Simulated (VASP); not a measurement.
# HfRu3 (Pm-3m) in VASP: notebook

HfRu3 is run at these levels: PBEsol+D3(BJ); tasks: single point, relaxation of cell and atoms.

Everything below comes from runs of VASP 6.6.1. Logs are shortened: lines on timing, memory, paths and dates and some standing lists are left out, and cuts for length are marked.

### Step 1. The cell of the first run

It takes space group Pm-3m (No. 221, cubic). Conventional cell: a = 3.956 Å, b = 3.956 Å, c = 3.956 Å, α = 90.00°, β = 90.00°, γ = 90.00°. Hf (site symmetry m-3m) has 12 Ru at 2.80 Å within 3.7 Å. Within 3.7 Å of Ru (site symmetry 4/mmm) lie 4 Hf at 2.80 Å and 8 Ru at 2.80 Å.

### Step 2. Single point, PBEsol+D3(BJ)

Contents of INCAR:

```
ALGO = Fast ; EDIFF = 1E-7
ENCUT = 520 ; GGA = PS
ISIF = 2 ; ISMEAR = -1
IVDW = 12 ; LASPH = T
LCHARG = T ; LELF = T
LREAL = F ; LVHAR = T
LWAVE = F ; NBANDS = 34
NELM = 80 ; PREC = Accurate
SIGMA = 0.05
```

Contents of KPOINTS:

```
k-points
0
Gamma
  7 7 7
```

Contents of POSCAR:

```
HfRu3
1.0
    3.9557730000      0.0000000000      0.0000000000
    0.0000000000      3.9557730000      0.0000000000
    0.0000000000      0.0000000000      3.9557730000
Hf Ru
1 3
Direct
    0.0000000000      0.0000000000      0.0000000000
    0.0000000000      0.5000000000      0.5000000000
    0.5000000000      0.0000000000      0.5000000000
    0.5000000000      0.5000000000      0.0000000000
```

Potentials or basis: VASP PAW PBE potentials, release 64 (Hf_pv, Ru_pv).

Started as:

```console
cat potpaw_PBE.64/Hf_pv/POTCAR potpaw_PBE.64/Ru_pv/POTCAR > POTCAR
mpirun -np 1 vasp_std > vasp.out
```

OUTCAR:

```text
EDIFF = 1E-7
   ENCUT = 520
   GGA = PS
   ISIF = 2
   ISMEAR = -1
   IVDW = 12
   LASPH = T
   LREAL = F
   NELM = 80
   PREC = Accurate
 IVDW          = 12

 ion  position               nearest neighbor table
   1  0.000  0.000  0.000-   2 2.80   3 2.80   4 2.80   2 2.80   3 2.80   2 2.80   4 2.80   2 2.80
                             3 2.80   4 2.80   3 2.80   4 2.80
   2  0.000  0.500  0.500-   1 2.80   3 2.80   4 2.80   1 2.80   4 2.80   1 2.80   3 2.80   1 2.80
                             3 2.80   4 2.80   4 2.80   3 2.80
   3  0.500  0.000  0.500-   1 2.80   2 2.80   4 2.80   1 2.80   4 2.80   2 2.80   4 2.80   4 2.80
                             1 2.80   2 2.80   1 2.80   2 2.80
   4  0.500  0.500  0.000-   1 2.80   2 2.80   3 2.80   2 2.80   3 2.80   1 2.80   3 2.80   3 2.80
                             1 2.80   2 2.80   2 2.80   1 2.80

  LATTYP: Found a simple cubic cell.
 ALAT       =     3.9557730000

  Lattice vectors:

 A1 = (   3.9557730000,   0.0000000000,   0.0000000000)
 A2 = (   0.0000000000,   3.9557730000,   0.0000000000)
 A3 = (   0.0000000000,   0.0000000000,   3.9557730000)

Analysis of symmetry for initial positions (statically):
=====================================================================
 Subroutine PRICEL returns:
 Original cell was already a primitive cell.

 Routine SETGRP: Setting up the symmetry group for a
 simple cubic supercell.

 Subroutine GETGRP returns: Found 48 space group operations
 (whereof 48 operations were pure point group operations)
 out of a pool of 48 trial point group operations.

The static configuration has the point symmetry O_h .

Analysis of symmetry for dynamics (positions and initial velocities):
=====================================================================
 Subroutine PRICEL returns:
 Original cell was already a primitive cell.

 Routine SETGRP: Setting up the symmetry group for a
 simple cubic supercell.

 Subroutine GETGRP returns: Found 48 space group operations
 (whereof 48 operations were pure point group operations)
 out of a pool of 48 trial point group operations.

The dynamic configuration has the point symmetry O_h .

 Subroutine INISYM returns: Found 48 space group operations
 (whereof 48 operations are pure point group operations),
 and found     1 'primitive' translations

----------------------------------------------------------------------------------------

                                     Primitive cell

  volume of cell :      61.9005

  direct lattice vectors                    reciprocal lattice vectors
     3.955773000  0.000000000  0.000000000     0.252795092  0.000000000  0.000000000
     0.000000000  3.955773000  0.000000000     0.000000000  0.252795092  0.000000000
     0.000000000  0.000000000  3.955773000     0.000000000  0.000000000  0.252795092

  length of vectors
     3.955773000  3.955773000  3.955773000     0.252795092  0.252795092  0.252795092

  position of ions in fractional coordinates (direct lattice)
     0.000000000  0.000000000  0.000000000
     0.000000000  0.500000000  0.500000000
     0.500000000  0.000000000  0.500000000
     0.500000000  0.500000000  0.000000000

  ion indices of the primitive-cell ions
   primitive index   ion index
                 1           1
                 2           2
                 3           3
                 4           4

----------------------------------------------------------------------------------------

 KPOINTS: k-points

Automatic generation of k-mesh.
 Grid dimensions read from file:
 generate k-points for:    7    7    7

 Generating k-lattice:

  Cartesian coordinates                     Fractional coordinates (reciprocal lattice)
     0.036113585  0.000000000  0.000000000     0.142857143  0.000000000  0.000000000
     0.000000000  0.036113585  0.000000000     0.000000000  0.142857143  0.000000000
     0.000000000  0.000000000  0.036113585     0.000000000  0.000000000  0.142857143

  Length of vectors
     0.036113585  0.036113585  0.036113585

  Shift w.r.t. Gamma in fractional coordinates (k-lattice)
     0.000000000  0.000000000  0.000000000

 Subroutine IBZKPT returns following result:
 ===========================================

 Found     20 irreducible k-points:

 Following reciprocal coordinates:
            Coordinates               Weight
  0.000000  0.000000  0.000000      1.000000
  0.142857  0.000000  0.000000      6.000000
  0.285714  0.000000  0.000000      6.000000
  0.428571  0.000000  0.000000      6.000000
  0.142857  0.142857  0.000000     12.000000
  0.285714  0.142857  0.000000     24.000000
[... 12 lines left out ...]
  0.428571  0.428571  0.285714     24.000000
  0.428571  0.428571  0.428571      8.000000
   k-points           NKPTS =     20   k-points in BZ     NKDIM =     20   number of bands    NBANDS=     34
   number of dos      NEDOS =    301   number of ions     NIONS =      4
   total plane-waves  NPLWV =  27000
   dimension x,y,z NGX =    30 NGY =   30 NGZ =   30
   dimension x,y,z NGXF=    60 NGYF=   60 NGZF=   60
   ions per type =               1   3
   NGX,Y,Z   is equivalent  to a cutoff of  12.61, 12.61, 12.61 a.u.
   NGXF,Y,Z  is equivalent  to a cutoff of  25.22, 25.22, 25.22 a.u.
 SYSTEM =  unknown system
   PREC   = accura    normal or accurate (medium, high low for compatibility)
   ISTART =      0    job   : 0-new  1-cont  2-samecut
   ICHARG =      2    charge: 1-file 2-atom 10-const
   ISPIN  =      1    spin polarized calculation?
   LNONCOLLINEAR =      F non collinear calculations
   LSORBIT =      F    spin-orbit coupling
   LASPH  =      T    aspherical Exc in radial PAW
   ENCUT  =  520.0 eV  38.22 Ry    6.18 a.u.   7.36  7.36  7.36*2*pi/ulx,y,z
   NELM   =     80;   NELMIN=  2; NELMDL= -5     # of ELM steps
   EDIFF  = 0.1E-06   stopping-criterion for ELM
   LREAL  =      F    real-space projection
   EDIFFG = 0.1E-05   stopping-criterion for IOM
   NSW    =      0    number of steps for IOM
   IBRION =     -1    ionic relax: 0-MD 1-quasi-New 2-CG
   NFREE  =      0    steps in history (QN), initial steepest desc. (CG)
   ISIF   =      2    stress and relaxation
   ISYM   =      2    0-nonsym 1-usesym 2-fastsym
   POTIM  = 0.5000    time-step for ionic-motion
   TEBEG  =    0.0;   TEEND  =   0.0 temperature during run
   PSTRESS=    0.0 pullay stress
   NELECT =      52.0000    total number of electrons
   NUPDOWN=      -1.0000    fix difference up-down
   EMIN   =  10.00;   EMAX   =-10.00  energy-range for DOS
   EFERMI =   0.00;   METHOD = LEGACY
   ISMEAR =    -1;   SIGMA  =   0.05  broadening in eV -4-tet -1-fermi 0-gaus
   EFERMI_NEDOS =   21; number of points for ismear=-14 and -15
   IALGO  =     68    algorithm
   IMIX   =      4    mixing-type and parameters
     AMIX     =   0.40;   BMIX     =  1.00
     AMIX_MAG =   1.60;   BMIX_MAG =  1.00
  volume/ion in A,a.u.               =      15.48       104.43
  Fermi-wavevector in a.u.,A,eV,Ry     =   1.544702  2.919063 32.464901  2.386103
  Thomas-Fermi vector in A             =   2.650185
   LORBIT       =      0    0 simple, 1 ext, 2 COOP (PROOUT), +10 PAW based schemes
   GGA     = PS    functional components
   LHFCALC =     F    Hartree Fock is set to
   AEXX    =    0.0000 exact exchange contribution
   IVDW    =    12    specifies the selected vdW correction
   LEPSILON=     F    determine dielectric tensor
   LRPA    =     F    only Hartree local field effects (RPA)
 non-spin polarized calculation
 RMM-DIIS sequential band-by-band and
  energy-cutoff  :      520.00
  volume of cell :       61.90
 maximum number of plane-waves:      1743
 NGX is ok and might be reduce to    30

 number of electron      51.9999966 magnetization

 Free energy of the ion-electron system (eV)
  ---------------------------------------------------
  ext. energy  EPLUGINS =         0.00000000
  ---------------------------------------------------
  free energy    TOTEN  =       -41.69225031 eV

  energy without entropy =      -41.65195268  energy(sigma->0) =      -41.67210149

 E-fermi :   9.4250     XC(G=0): -13.3957

 val. band max:        9.4111879953   @ k =   0.4286   0.4286   0.0000
 cond. band min:       9.6279581912   @ k =   0.2857   0.2857   0.2857
 fundamental gap:      0.2167701959
 Fermi energy:         9.4249727200

 k-point     1 :       0.0000    0.0000    0.0000
  band No.  band energies     occupation
      1     -32.9454      2.00000
      2     -32.9454      2.00000
      3     -32.9454      2.00000
      4     -32.6034      2.00000
      5     -32.6034      2.00000
      6     -32.6034      2.00000
[... 26 lines left out ...]
     33      14.3593      0.00000
     34      16.0337      0.00000

 k-point     2 :       0.1429    0.0000    0.0000
  band No.  band energies     occupation
      1     -32.9320      2.00000
      2     -32.9320      2.00000
      3     -32.9230      2.00000
      4     -32.6078      2.00000
      5     -32.6078      2.00000
      6     -32.6049      2.00000
[... 26 lines left out ...]
     33      14.3827      0.00000
     34      16.0279      0.00000

 k-point     3 :       0.2857    0.0000    0.0000
  band No.  band energies     occupation
      1     -32.8977      2.00000
      2     -32.8977      2.00000
      3     -32.8599      2.00000
      4     -32.6231      2.00000
      5     -32.6231      2.00000
      6     -32.6085      2.00000
[... 26 lines left out ...]
     33      13.7415      0.00000
     34      15.8853      0.00000
[... 556 lines left out ...]
 k-point    19 :       0.4286    0.4286    0.2857
  band No.  band energies     occupation
      1     -33.0673      2.00000
      2     -32.8537      2.00000
      3     -32.8168      2.00000
      4     -32.8147      2.00000
      5     -32.5941      2.00000
      6     -32.5417      2.00000
[... 26 lines left out ...]
     33      13.4852      0.00000
     34      14.7111      0.00000

 k-point    20 :       0.4286    0.4286    0.4286
  band No.  band energies     occupation
      1     -33.1142      2.00000
      2     -32.8582      2.00000
      3     -32.8574      2.00000
      4     -32.8574      2.00000
      5     -32.5376      2.00000
      6     -32.5376      2.00000
[... 26 lines left out ...]
     33      13.7217      0.00000
     34      14.3425      0.00000

------------------------ aborting loop because EDIFF is reached ----------------------------------------

 Edisp (eV)   -2.29340

 E8    (eV) :    -1.6123

  FORCE on cell =-STRESS in cart. coord.  units (eV):
  Direction    XX          YY          ZZ          XY          YZ          ZX
  --------------------------------------------------------------------------------------
  -------------------------------------------------------------------------------------
  Total      -6.35551    -6.35551    -6.35551     0.00000     0.00000    -0.00000
  in kB    -164.50026  -164.50026  -164.50026     0.00000     0.00000    -0.00000
  external pressure =     -164.50 kB  Pullay stress =        0.00 kB

 VOLUME and BASIS-vectors are now :
 -----------------------------------------------------------------------------
  energy-cutoff  :      520.00
  volume of cell :       61.90
      direct lattice vectors                 reciprocal lattice vectors
     3.955773000  0.000000000  0.000000000     0.252795092  0.000000000  0.000000000
     0.000000000  3.955773000  0.000000000     0.000000000  0.252795092  0.000000000
     0.000000000  0.000000000  3.955773000     0.000000000  0.000000000  0.252795092

 POSITION                                       TOTAL-FORCE (eV/Angst)
 -----------------------------------------------------------------------------------
      0.00000      0.00000      0.00000         0.000000      0.000000      0.000000
      0.00000      1.97789      1.97789         0.000000      0.000000      0.000000
      1.97789      0.00000      1.97789         0.000000      0.000000      0.000000
      1.97789      1.97789      0.00000         0.000000      0.000000      0.000000
 -----------------------------------------------------------------------------------
    total drift:                                0.000000      0.000000     -0.000000

  FREE ENERGIE OF THE ION-ELECTRON SYSTEM (eV)
  ---------------------------------------------------
  free  energy   TOTEN  =       -43.9856502327 eV

  energy  without entropy=      -43.9453526019  energy(sigma->0) =      -43.96550142
```

It took 33 s on 1 thread of Intel Xeon Platinum 8488C (Sapphire Rapids), shared host; peak memory 0.19 GiB.

What came out:

```
Free energy                : -43.9857 eV
Pressure                   : -16.5 GPa
Band gap on the k mesh     : zero (bands 26 and 27 overlap by 2.64 eV)
Dispersion energy per atom : -0.573 eV
```

Levels at points of the mesh, in eV from the Fermi level:
```csv
k point,band 23,band 24,band 25,band 26,band 27,band 28,band 29,band 30
"(0.00, 0.00, 0.00)",0.65,0.65,1.78,2.25,2.25,2.25,3.90,3.90
```

Caveat: three body term missing; the cell stands under tension; the PAW data sets were made with another functional, which shifts forces and pressure a little; spin-orbit coupling is left out, which moves the levels of the heavy elements.

### Step 3. Relaxation of cell and atoms, PBEsol+D3(BJ)

Contents of INCAR:

```
SYSTEM = HfRu3
ALGO     = Normal         ! electronic algorithm
EDIFF    = 1E-7           ! SCF threshold, eV
EDIFFG   = -0.01          ! ionic threshold
ENCUT    = 600            ! plane-wave cutoff, eV
GGA      = PS             ! functional
IBRION   = 2              ! ionic algorithm
ISIF     = 3              ! what is computed and relaxed
ISMEAR   = -1             ! smearing method
IVDW     = 12             ! dispersion correction
LASPH    = .True.         ! aspherical terms in the spheres
LCHARG   = .False.        ! write CHGCAR
LREAL    = .False.        ! projectors in reciprocal space
LWAVE    = .False.        ! write WAVECAR
NELM     = 100            ! most SCF steps
NSW      = 60             ! ionic steps
PREC     = Accurate       ! precision mode
SIGMA    = 0.05           ! smearing width, eV
```

Contents of KPOINTS:

```
k-points
0
Gamma
  7 7 7
  0 0 0
```

POSCAR is that of step 2.

Potentials or basis: VASP PAW PBE potentials, release 64 (Hf_pv, Ru_pv).

Started as:

```console
cat potpaw_PBE.64/Hf_pv/POTCAR potpaw_PBE.64/Ru_pv/POTCAR > POTCAR
mpirun -np 1 vasp_std > vasp.out
```

OUTCAR:

```text
SYSTEM = HfRu3
   EDIFF = 1E-7
   EDIFFG = -0.01
   ENCUT = 600
   GGA = PS
   IBRION = 2
   ISIF = 3
   ISMEAR = -1
   IVDW = 12
   LASPH = .True.
   LREAL = .False.
   NELM = 100
   NSW = 60
   PREC = Accurate
 IVDW          = 12

 ion  position               nearest neighbor table
   1  0.000  0.000  0.000-   2 2.80   3 2.80   4 2.80   2 2.80   3 2.80   2 2.80   4 2.80   2 2.80
                             3 2.80   4 2.80   3 2.80   4 2.80
   2  0.000  0.500  0.500-   1 2.80   3 2.80   4 2.80   1 2.80   4 2.80   1 2.80   3 2.80   1 2.80
                             3 2.80   4 2.80   4 2.80   3 2.80
   3  0.500  0.000  0.500-   1 2.80   2 2.80   4 2.80   1 2.80   4 2.80   2 2.80   4 2.80   4 2.80
                             1 2.80   2 2.80   1 2.80   2 2.80
   4  0.500  0.500  0.000-   1 2.80   2 2.80   3 2.80   2 2.80   3 2.80   1 2.80   3 2.80   3 2.80
                             1 2.80   2 2.80   2 2.80   1 2.80

  LATTYP: Found a simple cubic cell.
 ALAT       =     3.9557730000
[... 187 lines left out ...]
 fundamental gap:      0.2171461523
 Fermi energy:         9.4246857580

 k-point     1 :       0.0000    0.0000    0.0000
  band No.  band energies     occupation
      1     -32.9458      2.00000
      2     -32.9458      2.00000
      3     -32.9458      2.00000
      4     -32.6040      2.00000
      5     -32.6040      2.00000
      6     -32.6040      2.00000
[... 920 lines left out ...]
--------------------------------------- Ionic step        7  -------------------------------------------

 number of electron      52.0000011 magnetization

 Free energy of the ion-electron system (eV)
  ---------------------------------------------------
  ext. energy  EPLUGINS =         0.00000000
  ---------------------------------------------------
  free energy    TOTEN  =       -41.75432438 eV

  energy without entropy =      -41.71572706  energy(sigma->0) =      -41.73502572

 E-fermi :  10.3871     XC(G=0): -13.7988

 val. band max:       10.3748169442   @ k =   0.2857   0.0000   0.0000
 cond. band min:      10.6263867397   @ k =   0.2857   0.2857   0.2857
 fundamental gap:      0.2515697955
 Fermi energy:        10.3870623381

 k-point     1 :       0.0000    0.0000    0.0000
  band No.  band energies     occupation
      1     -32.0975      2.00000
      2     -32.0975      2.00000
      3     -32.0975      2.00000
      4     -31.6783      2.00000
      5     -31.6783      2.00000
      6     -31.6783      2.00000
[... 704 lines left out ...]
  FREE ENERGIE OF THE ION-ELECTRON SYSTEM (eV)
  ---------------------------------------------------
  free  energy   TOTEN  =       -44.2141885660 eV

  energy  without entropy=      -44.1755912552  energy(sigma->0) =      -44.19488991

 reached required accuracy - stopping structural energy minimisation
```

OSZICAR:

```text
N       E                     dE             d eps       ncg     rms          rms(c)
DAV:   1     0.581653797294E+03    0.58165E+03   -0.33983E+04  1240   0.199E+03
[... 82 lines left out ...]
DAV:   1    -0.417550399870E+02    0.14604E-02   -0.14388E-02  1270   0.106E+00    0.363E-01
DAV:   2    -0.417544351091E+02    0.60488E-03   -0.58212E-03  1509   0.469E-01    0.141E-01
DAV:   3    -0.417543248399E+02    0.11027E-03   -0.59435E-04  1507   0.118E-01    0.345E-02
DAV:   4    -0.417543203435E+02    0.44964E-05   -0.69266E-05  1432   0.527E-02    0.204E-02
DAV:   5    -0.417543217427E+02   -0.13992E-05   -0.21711E-06  1378   0.801E-03    0.186E-02
DAV:   6    -0.417543243598E+02   -0.26171E-05   -0.16048E-06  1297   0.662E-03    0.599E-03
DAV:   7    -0.417543243751E+02   -0.15313E-07   -0.47812E-07  1263   0.409E-03
   7 F= -.44214189E+02 E0= -.44194890E+02  d E =-.977796E-05
```

CONTCAR:

```text
HfRu3
   1.00000000000000
     3.8653760148019138    0.0000000000000000    0.0000000000000000
    -0.0000000000000000    3.8653760148019138    0.0000000000000000
    -0.0000000000000000   -0.0000000000000000    3.8653760148019138
  Hf              Ru
     1     3
Direct
     0.0000000000000000    0.0000000000000000    0.0000000000000000
     0.0000000000000000    0.5000000000000000    0.5000000000000000
     0.5000000000000000    0.0000000000000000    0.5000000000000000
     0.5000000000000000    0.5000000000000000    0.0000000000000000

  0.00000000E+00  0.00000000E+00  0.00000000E+00
  0.00000000E+00  0.00000000E+00  0.00000000E+00
  0.00000000E+00  0.00000000E+00  0.00000000E+00
  0.00000000E+00  0.00000000E+00  0.00000000E+00
```

Wall time 2.8 min (1 thread of Intel Xeon 8481C, shared host); peak memory 0.22 GiB.

What came out:

```yaml
Free_energy: -44.2142 eV
Relaxed_volume: 14.44 Å³/atom
Relaxed_cell: a = 3.865 Å, b = 3.865 Å, c = 3.865 Å, α = 90.00°, β = 90.00°, γ = 90.00°
Space_group_after_relaxing_to_0.1_Å: Pm-3m (No. 221)
Energy_gained_by_relaxing: 56.7 meV/atom
Ionic_steps: 7
Pressure_after_relaxing: 0.0 GPa
Band_gap_on_the_k_mesh: zero (bands 26 and 27 overlap by 2.95 eV)
Dispersion_energy_per_atom: -0.615 eV
```

The path:
```tsv
step	energy change (eV)	largest force (eV/Å)	pressure (GPa)	volume (Å³)
1	0.0000	0.0000	-16.44	61.90
2	1.4275	0.0000	68.44	48.74
3	-0.2259	0.0000	-1.23	58.01
4	-0.2269	0.0000	-0.26	57.81
5	-0.2269	0.0000	0.12	57.73
6	-0.2269	0.0000	-0.24	57.80
7	-0.2269	0.0000	0.00	57.75
```

Final structure:
```yaml
crystal:
  lattice:
    - [3.86538, 0.00000, 0.00000]
    - [0.00000, 3.86538, 0.00000]
    - [0.00000, 0.00000, 3.86538]
  atoms:
    - { symbol: Hf, position: [0.00000, 0.00000, 0.00000] }
    - { symbol: Ru, position: [0.00000, 0.50000, 0.50000] }
    - { symbol: Ru, position: [0.50000, 0.00000, 0.50000] }
    - { symbol: Ru, position: [0.50000, 0.50000, 0.00000] }
```

Levels at points of the mesh, in eV from the Fermi level:
```csv
k point,band 22,band 23,band 24,band 25,band 26,band 27,band 28,band 29,band 30,band 31
"(0.00, 0.00, 0.00)",-1.44,0.74,0.74,2.00,2.53,2.53,2.53,4.26,4.26,4.26
```

Caveat: the PAW data sets were made with another functional, which shifts forces and pressure a little; spin-orbit coupling is left out, which moves the levels of the heavy elements.

The gap in the log of VASP goes by the Fermi energy; the results here count the filled bands.